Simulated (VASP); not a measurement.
# CsI (P4mm) in VASP: further runs

Runs on CsI. Level: PBE. Tasks: single point.

Everything below comes from runs of VASP 6.6.1. Logs are shortened: lines on timing, memory, paths and dates and some standing lists are left out, and cuts for length are marked.

## Step 1: The cell of the first run

It takes space group P4mm (No. 99, tetragonal). The conventional cell has a = 4.567 Å, b = 4.567 Å, c = 4.567 Å, α = 90.00°, β = 90.00°, γ = 90.00°. Cs (site symmetry 4mm) has 8 I at 3.94 to 3.97 Å and 6 Cs at 4.57 Å within 5.2 Å. I (site symmetry 4mm) has 8 Cs at 3.94 to 3.97 Å and 6 I at 4.57 Å within 5.2 Å.

## Step 2: Single point, PBE

INCAR reads:

```
SYSTEM = CsI
  ALGO = Normal
  EDIFF = 1E-6
  ENCUT = 500
  GGA = PE
  GGA_COMPAT = .False.
  ISIF = 2
  ISMEAR = 0
  LASPH = .True.
  LCHARG = .False.
  LREAL = .False.
  LWAVE = .False.
  NBANDS = 15
  NELM = 120
  PREC = Accurate
  SIGMA = 0.01
```

KPOINTS reads:

```
k-points
0
Gamma
  4 4 4
  0 0 0
```

POSCAR reads:

```
CsI
1.0
    4.5667000000      0.0000000000      0.0000000000
    0.0000000000      4.5667000000      0.0000000000
    0.0000000000      0.0000000000      4.5667000000
Cs I
1 1
Direct
    0.0000000000      0.0000000000      0.0000000000
    0.5000000000      0.5000000000      0.5050000000
```

Potentials or basis: VASP PAW PBE potentials, release 64 (Cs_sv, I).

On the command line:

```
cat potpaw_PBE.64/Cs_sv/POTCAR potpaw_PBE.64/I/POTCAR > POTCAR
mpirun -np 1 vasp_std > vasp.out
```

OUTCAR:

```text
SYSTEM = CsI
   EDIFF = 1E-6
   ENCUT = 500
   GGA = PE
   ISIF = 2
   ISMEAR = 0
   LASPH = .True.
   LREAL = .False.
   NELM = 120
   PREC = Accurate

 ion  position               nearest neighbor table
   1  0.000  0.000  0.000-
   2  0.500  0.500  0.505-

  LATTYP: Found a simple cubic cell.
 ALAT       =     4.5667000000

  Lattice vectors:

 A1 = (   4.5667000000,   0.0000000000,   0.0000000000)
 A2 = (   0.0000000000,   4.5667000000,   0.0000000000)
 A3 = (   0.0000000000,   0.0000000000,   4.5667000000)

Analysis of symmetry for initial positions (statically):
=====================================================================
 Subroutine PRICEL returns:
 Original cell was already a primitive cell.

 Routine SETGRP: Setting up the symmetry group for a
 simple cubic supercell.

 Subroutine GETGRP returns: Found  8 space group operations
 (whereof  8 operations were pure point group operations)
 out of a pool of 48 trial point group operations.

The static configuration has the point symmetry C_4v.

Analysis of symmetry for dynamics (positions and initial velocities):
=====================================================================
 Subroutine PRICEL returns:
 Original cell was already a primitive cell.

 Routine SETGRP: Setting up the symmetry group for a
 simple cubic supercell.

 Subroutine GETGRP returns: Found  8 space group operations
 (whereof  8 operations were pure point group operations)
 out of a pool of 48 trial point group operations.

The dynamic configuration has the point symmetry C_4v.

 Subroutine INISYM returns: Found  8 space group operations
 (whereof  8 operations are pure point group operations),
 and found     1 'primitive' translations

----------------------------------------------------------------------------------------

                                     Primitive cell

  volume of cell :      95.2374

  direct lattice vectors                    reciprocal lattice vectors
     4.566700000  0.000000000  0.000000000     0.218976504  0.000000000  0.000000000
     0.000000000  4.566700000  0.000000000     0.000000000  0.218976504  0.000000000
     0.000000000  0.000000000  4.566700000     0.000000000  0.000000000  0.218976504

  length of vectors
     4.566700000  4.566700000  4.566700000     0.218976504  0.218976504  0.218976504

  position of ions in fractional coordinates (direct lattice)
     0.000000000  0.000000000  0.000000000
     0.500000000  0.500000000  0.505000000

  ion indices of the primitive-cell ions
   primitive index   ion index
                 1           1
                 2           2

----------------------------------------------------------------------------------------

 KPOINTS: k-points

Automatic generation of k-mesh.
 Grid dimensions read from file:
 generate k-points for:    4    4    4

 Generating k-lattice:

  Cartesian coordinates                     Fractional coordinates (reciprocal lattice)
     0.054744126  0.000000000  0.000000000     0.250000000  0.000000000  0.000000000
     0.000000000  0.054744126  0.000000000     0.000000000  0.250000000  0.000000000
     0.000000000  0.000000000  0.054744126     0.000000000  0.000000000  0.250000000

  Length of vectors
     0.054744126  0.054744126  0.054744126

  Shift w.r.t. Gamma in fractional coordinates (k-lattice)
     0.000000000  0.000000000  0.000000000

 Subroutine IBZKPT returns following result:
 ===========================================

 Found     18 irreducible k-points:

 Following reciprocal coordinates:
            Coordinates               Weight
  0.000000  0.000000  0.000000      1.000000
  0.250000  0.000000  0.000000      4.000000
  0.000000  0.000000  0.250000      2.000000
  0.500000  0.000000  0.000000      2.000000
  0.000000  0.000000  0.500000      1.000000
  0.250000  0.250000  0.000000      4.000000
[... 10 lines left out ...]
  0.250000  0.500000  0.500000      4.000000
  0.500000  0.500000  0.500000      1.000000
   k-points           NKPTS =     18   k-points in BZ     NKDIM =     18   number of bands    NBANDS=     15
   number of dos      NEDOS =    301   number of ions     NIONS =      2
   total plane-waves  NPLWV =  46656
   dimension x,y,z NGX =    36 NGY =   36 NGZ =   36
   dimension x,y,z NGXF=    72 NGYF=   72 NGZF=   72
   ions per type =               1   1
   NGX,Y,Z   is equivalent  to a cutoff of  13.11, 13.11, 13.11 a.u.
   NGXF,Y,Z  is equivalent  to a cutoff of  26.21, 26.21, 26.21 a.u.
 SYSTEM =  CsI
   PREC   = accura    normal or accurate (medium, high low for compatibility)
   ISTART =      0    job   : 0-new  1-cont  2-samecut
   ICHARG =      2    charge: 1-file 2-atom 10-const
   ISPIN  =      1    spin polarized calculation?
   LNONCOLLINEAR =      F non collinear calculations
   LSORBIT =      F    spin-orbit coupling
   LASPH  =      T    aspherical Exc in radial PAW
   ENCUT  =  500.0 eV  36.75 Ry    6.06 a.u.   8.33  8.33  8.33*2*pi/ulx,y,z
   NELM   =    120;   NELMIN=  2; NELMDL= -5     # of ELM steps
   EDIFF  = 0.1E-05   stopping-criterion for ELM
   LREAL  =      F    real-space projection
   EDIFFG = 0.1E-04   stopping-criterion for IOM
   NSW    =      0    number of steps for IOM
   IBRION =     -1    ionic relax: 0-MD 1-quasi-New 2-CG
   NFREE  =      0    steps in history (QN), initial steepest desc. (CG)
   ISIF   =      2    stress and relaxation
   ISYM   =      2    0-nonsym 1-usesym 2-fastsym
   POTIM  = 0.5000    time-step for ionic-motion
   TEBEG  =    0.0;   TEEND  =   0.0 temperature during run
   PSTRESS=    0.0 pullay stress
   NELECT =      16.0000    total number of electrons
   NUPDOWN=      -1.0000    fix difference up-down
   EMIN   =  10.00;   EMAX   =-10.00  energy-range for DOS
   EFERMI =   0.00;   METHOD = LEGACY
   ISMEAR =     0;   SIGMA  =   0.01  broadening in eV -4-tet -1-fermi 0-gaus
   EFERMI_NEDOS =   21; number of points for ismear=-14 and -15
   IALGO  =     38    algorithm
   IMIX   =      4    mixing-type and parameters
     AMIX     =   0.40;   BMIX     =  1.00
     AMIX_MAG =   1.60;   BMIX_MAG =  1.00
  volume/ion in A,a.u.               =      47.62       321.35
  Fermi-wavevector in a.u.,A,eV,Ry     =   0.903328  1.707043 11.102385  0.816002
  Thomas-Fermi vector in A             =   2.026641
   LORBIT       =      0    0 simple, 1 ext, 2 COOP (PROOUT), +10 PAW based schemes
   GGA     = PE    functional components
   LHFCALC =     F    Hartree Fock is set to
   AEXX    =    0.0000 exact exchange contribution
   IVDW    =     0    specifies the selected vdW correction
   LEPSILON=     F    determine dielectric tensor
   LRPA    =     F    only Hartree local field effects (RPA)
 non-spin polarized calculation
 Gauss-broadening in eV      SIGMA  =   0.01
  energy-cutoff  :      500.00
  volume of cell :       95.24
 maximum number of plane-waves:      2469
 NGX is ok and might be reduce to    36
   NGX = 17   NGY = 17   NGZ = 17

 number of electron      16.0000002 magnetization

 Free energy of the ion-electron system (eV)
  ---------------------------------------------------
  ext. energy  EPLUGINS =         0.00000000
  ---------------------------------------------------
  free energy    TOTEN  =        -5.42445272 eV

  energy without entropy =       -5.42445272  energy(sigma->0) =       -5.42445272

 E-fermi :   0.8762     XC(G=0):  -7.7675

 val. band max:        0.8160395670   @ k =   0.5000   0.5000   0.0000
 cond. band min:       4.6903554244   @ k =   0.0000   0.0000   0.0000
 fundamental gap:      3.8743158575
 Fermi energy:         0.8762402764

 k-point     1 :       0.0000    0.0000    0.0000
  band No.  band energies     occupation
      1     -19.5781      2.00000
      2      -9.8408      2.00000
      3      -6.2787      2.00000
      4      -6.2787      2.00000
      5      -6.2786      2.00000
      6       0.7269      2.00000
      7       0.7272      2.00000
      8       0.7272      2.00000
      9       4.6904      0.00000
     10       4.9944      0.00000
     11       4.9955      0.00000
     12       8.5737      0.00000
     13       8.5745      0.00000
     14       8.5745      0.00000
     15      11.0061      0.00000

 k-point     2 :       0.2500    0.0000    0.0000
  band No.  band energies     occupation
      1     -19.5658      2.00000
      2      -9.8463      2.00000
      3      -6.3539      2.00000
      4      -6.2472      2.00000
      5      -6.2471      2.00000
      6      -0.1244      2.00000
      7       0.6512      2.00000
      8       0.6513      2.00000
      9       5.3610      0.00000
     10       5.8060      0.00000
     11       6.2561      0.00000
     12       8.4777      0.00000
     13       8.4779      0.00000
     14       8.8422      0.00000
     15       9.0550      0.00000

 k-point     3 :       0.0000    0.0000    0.2500
  band No.  band energies     occupation
      1     -19.5658      2.00000
      2      -9.8463      2.00000
      3      -6.3539      2.00000
      4      -6.2472      2.00000
      5      -6.2472      2.00000
      6      -0.1244      2.00000
      7       0.6513      2.00000
      8       0.6513      2.00000
      9       5.3605      0.00000
     10       5.8058      0.00000
     11       6.2572      0.00000
     12       8.4782      0.00000
     13       8.4782      0.00000
     14       8.8412      0.00000
     15       9.0557      0.00000
[... 235 lines left out ...]
 k-point    17 :       0.2500    0.5000    0.5000
  band No.  band energies     occupation
      1     -19.5207      2.00000
      2      -9.6197      2.00000
      3      -6.5872      2.00000
      4      -6.5871      2.00000
      5      -6.3585      2.00000
      6      -0.2730      2.00000
      7      -0.2728      2.00000
      8       0.0683      2.00000
      9       6.1692      0.00000
     10       7.1854      0.00000
     11       7.2417      0.00000
     12       7.2545      0.00000
     13       9.8283      0.00000
     14       9.8287      0.00000
     15      10.5613      0.00000

 k-point    18 :       0.5000    0.5000    0.5000
  band No.  band energies     occupation
      1     -19.5102      2.00000
      2      -9.5662      2.00000
      3      -6.5299      2.00000
      4      -6.5299      2.00000
      5      -6.5299      2.00000
      6      -0.4930      2.00000
      7      -0.4929      2.00000
      8      -0.4929      2.00000
      9       7.9864      0.00000
     10       7.9864      0.00000
     11       7.9892      0.00000
     12       8.6744      0.00000
     13       8.6769      0.00000
     14       8.6769      0.00000
     15      10.6047      0.00000

------------------------ aborting loop because EDIFF is reached ----------------------------------------

  FORCE on cell =-STRESS in cart. coord.  units (eV):
  Direction    XX          YY          ZZ          XY          YZ          ZX
  --------------------------------------------------------------------------------------
  -------------------------------------------------------------------------------------
  Total        0.4805242      0.4805242      0.4800232      0.0000000      0.0000000      0.0000000
  in kB        8.0838530      8.0838530      8.0754239      0.0000000      0.0000000      0.0000000
  external PRESSURE =       8.0810433 kB  Pullay stress =       0.0000000 kB

 VOLUME and BASIS-vectors are now :
 -----------------------------------------------------------------------------
  energy-cutoff  :      500.00
  volume of cell :       95.24
      direct lattice vectors                 reciprocal lattice vectors
     4.566700000  0.000000000  0.000000000     0.218976504  0.000000000  0.000000000
     0.000000000  4.566700000  0.000000000     0.000000000  0.218976504  0.000000000
     0.000000000  0.000000000  4.566700000     0.000000000  0.000000000  0.218976504

 POSITION                                       TOTAL-FORCE (eV/Angst)
 -----------------------------------------------------------------------------------
      0.00000      0.00000      0.00000         0.000000      0.000000      0.018013
      2.28335      2.28335      2.30618        -0.000000     -0.000000     -0.018013
 -----------------------------------------------------------------------------------
    total drift:                               -0.000000      0.000000     -0.000034

  FREE ENERGIE OF THE ION-ELECTRON SYSTEM (eV)
  ---------------------------------------------------
  free  energy   TOTEN  =        -5.4244527218 eV

  energy  without entropy=       -5.4244527218  energy(sigma->0) =       -5.42445272
```

Run time: 34 s. Hardware: 1 thread of Intel Xeon 8259CL, shared host; peak memory 0.21 GiB.

Results:

```yaml
Free_energy: -5.4245 eV
Pressure: 0.8 GPa
Largest_force: 0.018 eV/Å
Band_gap_on_the_k_mesh: 3.87 eV (least direct gap 3.96 eV)
```

Forces in eV/Å, atoms in the order of the input:
```
Cs   0.000  0.000  0.018
I    0.000  0.000 -0.018
```

Levels at points of the mesh, in eV from the valence-band top:
| k point | band 5 | band 6 | band 7 | band 8 | band 9 | band 10 | band 11 | band 12 |
| --- | --- | --- | --- | --- | --- | --- | --- | --- |
| (0.00, 0.00, 0.00) | -7.09 | -0.09 | -0.09 | -0.09 | 3.87 | 4.18 | 4.18 | 7.76 |
| (0.50, 0.00, 0.00) | -7.03 | -1.56 | -0.24 | -0.24 | 5.20 | 6.49 | 6.73 | 6.81 |
| (0.00, 0.00, 0.50) | -7.03 | -1.56 | -0.24 | -0.24 | 5.20 | 6.49 | 6.73 | 6.82 |
| (0.50, 0.50, 0.00) | -6.99 | -0.86 | -0.86 | 0.00 | 4.24 | 4.92 | 6.10 | 6.10 |
| (0.00, 0.50, 0.50) | -6.99 | -0.86 | -0.86 | 0.00 | 4.24 | 4.92 | 6.10 | 6.10 |
| (0.50, 0.50, 0.50) | -7.35 | -1.31 | -1.31 | -1.31 | 7.17 | 7.17 | 7.17 | 7.86 |

Caveat: spin-orbit coupling is left out, which moves the levels of the heavy elements.

## Step 3: Single point, PBE

INCAR reads:

```
  PREC = Accurate
  ENCUT = 500
  EDIFF = 1E-6
  ISMEAR = 0
  SIGMA = 0.01
  LREAL = F
  LASPH = T
  NELM = 120
  ALGO = Normal
  ISIF = 2
  LWAVE = F
  LCHARG = T
  GGA = PE
  LELF = T
  LVHAR = T
  NBANDS = 15
  GGA_COMPAT = F
```

KPOINTS reads:

```
regular mesh
0
Gamma
  4 4 4
```

Edit POSCAR of step 2 so:

```diff
@@ -9,2 +9,2 @@
     0.0000000000      0.0000000000      0.0000000000
-    0.5000000000      0.5000000000      0.5050000000
+    0.5000000000      0.5000000000      0.5100000000
```

Potentials or basis: VASP PAW PBE potentials, release 64 (Cs_sv, I).

On the command line:

```
cat potpaw_PBE.64/Cs_sv/POTCAR potpaw_PBE.64/I/POTCAR > POTCAR
mpirun -np 1 vasp_std > vasp.out
```

Run time: 37 s. Hardware: 1 thread of Intel Xeon 8259CL, shared host; peak memory 0.21 GiB.

It converged, with:

```
Free energy            : -5.4238 eV
Pressure               : 0.8 GPa
Largest force          : 0.036 eV/Å
Band gap on the k mesh : 3.87 eV (least direct gap 3.96 eV)
```

Forces on the atoms (eV/Å):
```
Cs   0.000  0.000  0.036
I    0.000  0.000 -0.036
```

Levels at points of the mesh, in eV from the valence-band top:
```
           k point  band 5  band 6  band 7  band 8  band 9  band 10  band 11  band 12
(0.00, 0.00, 0.00)   -7.09   -0.09   -0.09   -0.09    3.87     4.18     4.18     7.76
(0.50, 0.00, 0.00)   -7.03   -1.56   -0.24   -0.24    5.19     6.48     6.73     6.81
(0.00, 0.00, 0.50)   -7.03   -1.56   -0.24   -0.24    5.19     6.49     6.73     6.82
(0.50, 0.50, 0.00)   -6.99   -0.86   -0.86    0.00    4.24     4.92     6.10     6.10
(0.00, 0.50, 0.50)   -6.99   -0.86   -0.86    0.00    4.24     4.92     6.10     6.10
(0.50, 0.50, 0.50)   -7.35   -1.31   -1.31   -1.31    7.16     7.16     7.17     7.86
```

Caveat: spin-orbit coupling is left out, which moves the levels of the heavy elements. A k mesh can miss the band edges.

[end of part 1 of 2]
